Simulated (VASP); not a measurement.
# InO: single point with LDA

InO, a slab with vacuum:

```
CELL_PARAMETERS angstrom
3.45361 0.00000 0.00000
-1.72681 2.99092 0.00000
0.00000 0.00000 16.67095
ATOMIC_POSITIONS crystal
In 0.66667 0.33333 0.59002
In 0.66667 0.33333 0.40998
O 0.00000 0.00000 0.63987
O 0.00000 0.00000 0.36013
```

This cell differs from its parent crystal: strain +0.000 along x and y, +0.050 along z.

- Program: VASP 6.6.1
- Task: single point
- Functional: LDA
- Potentials or basis: VASP PAW LDA potentials, release 64 (In_d, O)
- Cutoff: 520 eV
- k mesh: 12 × 12 × 2
- Occupations: gaussian, width 0.03 eV
- Spin: no spin polarisation

- Largest force: 0.858 eV/Å
- Band gap on the k mesh: 0.11 eV (least direct gap 0.94 eV)

Forces in eV/Å, atoms in the order of the input:
```
In   0.000  0.000  0.038
In   0.000  0.000 -0.038
O    0.000  0.000 -0.858
O    0.000  0.000  0.858
```

Levels at points of the mesh, in eV from the valence-band top:
```
           k point  band 17  band 18  band 19  band 20  band 21  band 22
(0.00, 0.00, 0.00)    -1.75    -1.75    -0.83     0.11     2.96     6.16
(0.50, 0.00, 0.00)    -2.55    -2.09    -0.28     2.20     3.58     4.80
(0.00, 0.00, 0.50)    -1.75    -1.75    -0.83     0.11     2.96     6.09
(0.50, 0.00, 0.50)    -2.55    -2.09    -0.28     2.20     3.58     4.80
```

Run time: 3.3 min on 1 thread of Intel(R) Xeon(R) 6975P-C (Granite Rapids) (shared host), peak memory 0.33 GiB.

Caveat: the cell differs from its parent crystal (strain +0.000 along x and y, +0.050 along z); there is no dipole correction, which matters where the two faces differ; spin-orbit coupling is left out, which moves the levels of the heavy elements.
